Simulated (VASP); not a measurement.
Input of a VASP 6.6.1 run:

The input INCAR:

```
SYSTEM = Ni
ALGO     = Normal         ! electronic algorithm
EDIFF    = 1E-6           ! SCF threshold, eV
ENCUT    = 600            ! plane-wave cutoff, eV
GGA      = CA             ! functional
GGA_COMPAT= .FALSE.      
ISIF     = 2              ! what is computed and relaxed
ISMEAR   = -1             ! smearing method
LASPH    = .TRUE.         ! aspherical terms in the spheres
LCHARG   = .TRUE.         ! write CHGCAR
LELF     = .TRUE.         ! ELF
LREAL    = .FALSE.        ! projectors in reciprocal space
LVHAR    = .TRUE.       
LWAVE    = .FALSE.        ! write WAVECAR
NBANDS   = 11             ! bands
NELM     = 120            ! most SCF steps
PREC     = Accurate       ! precision mode
SIGMA    = 0.1            ! smearing width, eV
```

File KPOINTS:

```
k-points
0
G
  16 16 16
  0 0 0
```

POSCAR

```
Ni
1.0
    2.2588386216      0.0000000000      0.0000000000
    0.0000000000      2.2588386216      0.0000000000
    0.0000000000      0.0000000000      2.2588386216
Ni
1
Direct
    0.0000000000      0.0000000000      0.0000000000
```

Potentials or basis: VASP PAW LDA potentials, release 64 (Ni).

Command:

```console
$ cat potpaw_LDA.64/Ni/POTCAR > POTCAR
$ mpirun -np 1 vasp_std > vasp.out
```

(1) What does it give for the band gap on the k mesh?

(2) What does it give for the pressure?

Answers

(1) zero (band 5 reaches 9.15 eV, above the bottom of band 6 at 7.78 eV).

(2) -0.2 GPa.

Caveat: the run has no spin polarisation.

The LDA single point behind this needed 19 s of wall time on one MPI rank of AMD EPYC 7R13. The host was shared with other jobs, which can slow a run.
